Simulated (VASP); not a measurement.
Wanted: the native input for a VASP 6.6.1 run.

- Task: single point
- Functional: PBE
- Dispersion: D3(BJ)
- Potentials or basis: VASP PAW PBE potentials, release 64 (Ga_d, N)
- Cutoff: 520 eV
- k mesh: 9 × 9 × 1
- Occupations: gaussian, width 0.05 eV
- Spin: no spin polarisation
- Dipole correction: yes
- Further INCAR settings: ALGO = Normal; EDIFF = 1e-06; NBANDS = 16; NELMDL = -8

The structure of GaN lies in POSCAR:

```
GaN
1.0
    3.2065728121      0.0000000000      0.0000000000
   -1.6032864060      2.7769735144      0.0000000000
    0.0000000000      0.0000000000     17.5000000000
Ga N
1 1
Direct
    0.3333333333      0.6666666667      0.2571428571
    0.6666666667      0.3333333333      0.2571428571
```

These files were run (other wordings do the same):

INCAR

```
SYSTEM = GaN
PREC     = Accurate       ! precision mode
ENCUT    = 520            ! plane-wave cutoff, eV
EDIFF    = 1E-6           ! SCF threshold, eV
ISMEAR   = 0              ! smearing method
SIGMA    = 0.05           ! smearing width, eV
LREAL    = .False.        ! projectors in reciprocal space
LASPH    = .True.         ! aspherical terms in the spheres
NELM     = 120            ! most SCF steps
ALGO     = Normal         ! electronic algorithm
ISIF     = 2              ! what is computed and relaxed
LWAVE    = .False.        ! write WAVECAR
LCHARG   = .True.         ! write CHGCAR
LDIPOL   = .True.       
IDIPOL   = 3            
DIPOL    = 0.5 0.5 0.257
GGA      = PE             ! functional
IVDW     = 12             ! dispersion correction
LELF     = .True.         ! ELF
LVHAR    = .True.       
LVACPOTAV= .True.       
NBANDS   = 16             ! bands
GGA_COMPAT= .False.      
NELMDL   = -8
```

KPOINTS

```
Automatic mesh
0
Gamma
  9 9 1
  0 0 0
```

Potentials or basis: VASP PAW PBE potentials, release 64 (Ga_d, N).

Launch:

```sh
$ cat potpaw_PBE.64/Ga_d/POTCAR potpaw_PBE.64/N/POTCAR > POTCAR
$ mpirun -np 1 vasp_std > vasp.out
```

Results of the run:

| Item | Value |
| --- | --- |
| Band gap on the k mesh | 2.19 eV (least direct gap 2.48 eV) |
| Dispersion energy per atom | -0.089 eV |

Run time: 35 s on 1 thread of Intel(R) Xeon(R) Platinum 8488C (Sapphire Rapids) (shared host), peak memory 0.27 GiB.
